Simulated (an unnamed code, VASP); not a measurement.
**AlGaAs2: VASP beside the unnamed code**

File INCAR:

```
SYSTEM = AlGaAs2
ALGO = Normal
EDIFF = 1E-6
ENCUT = 520
GGA = PE
ISIF = 2
ISMEAR = 0
LASPH = .TRUE.
LCHARG = .FALSE.
LREAL = .FALSE.
LWAVE = .FALSE.
NBANDS = 21
NELM = 100
PREC = Accurate
SIGMA = 0.01
```

The input KPOINTS:

```
k-points
0
G
  6 6 4
  0 0 0
```

File POSCAR:

```
AlGaAs2
1.0
    4.0617748738      0.0000000000      0.0000000000
    0.0000000000      4.0617748738      0.0000000000
    0.0000000000      0.0000000000      5.7223109604
Al As Ga
1 2 1
Direct
    0.0000000000      0.0000000000      0.0000000000
    0.0000000000      0.5000000000      0.2483757772
    0.5000000000      0.0000000000      0.7516242228
    0.5000000000      0.5000000000      0.5000000000
```

Input for the unnamed code:

```yaml
crystal:
  lattice:
    - [4.0617748738, 0.0, 0.0]
    - [0.0, 4.0617748738, 0.0]
    - [0.0, 0.0, 5.7223109604]
  atoms:
    - { symbol: Al, position: [0.0, 0.0, 0.0] }
    - { symbol: As, position: [0.0, 0.5, 0.2483757772] }
    - { symbol: Ga, position: [0.5, 0.5, 0.5] }
    - { symbol: As, position: [0.5, 0.0, 0.7516242228] }
kpoints:
  mp_grid: { grid: [6, 6, 4] }
hamiltonian:
  xc: pbe
scf:
  occupations: { method: fixed }
  n_extra_bands: 5
output:
  forces: true
  stress: true
  eigenvalues: true
```

Alike in both runs: task single point; functional PBE; k mesh 6 × 6 × 4; no spin polarisation.

|  | VASP | unnamed code |
| --- | --- | --- |
| version | VASP 6.6.1 | unnamed code |
| potentials or method | VASP PAW PBE potentials, release 64 (Al, As, Ga_d) | plane waves, PAW |
| plane-wave cutoff (eV) | 520 | 420 |
| occupations | gaussian, width 0.01 eV | fixed |
| valence electrons in the cell | 26 | 46 |

The unnamed code gave:

```
gap on the k mesh at the Fermi level (eV) : 0.87
pressure (GPa)                            : 0.0
```

Q: Estimate VASP's values.

A: gap on the k mesh at the Fermi level (eV): 0.87; pressure (GPa): 0.2.

VASP's potentials hold 26 valence electrons a cell and the unnamed code's 46, so a difference there can come from the potentials and not from the codes.

Time and hardware:

- unnamed code: 7 s of wall time on 2 threads of an Arm Neoverse N1, started by `dft run input.yaml --threads 2 --pin off --max-ram 2764MiB --backend cpu --events-out ev --progress --plain --runs-dir out`.

Each time is that of a single run on a shared host, so it is rough. A run may also have computed things that aren't shown. The unnamed code was a development build.
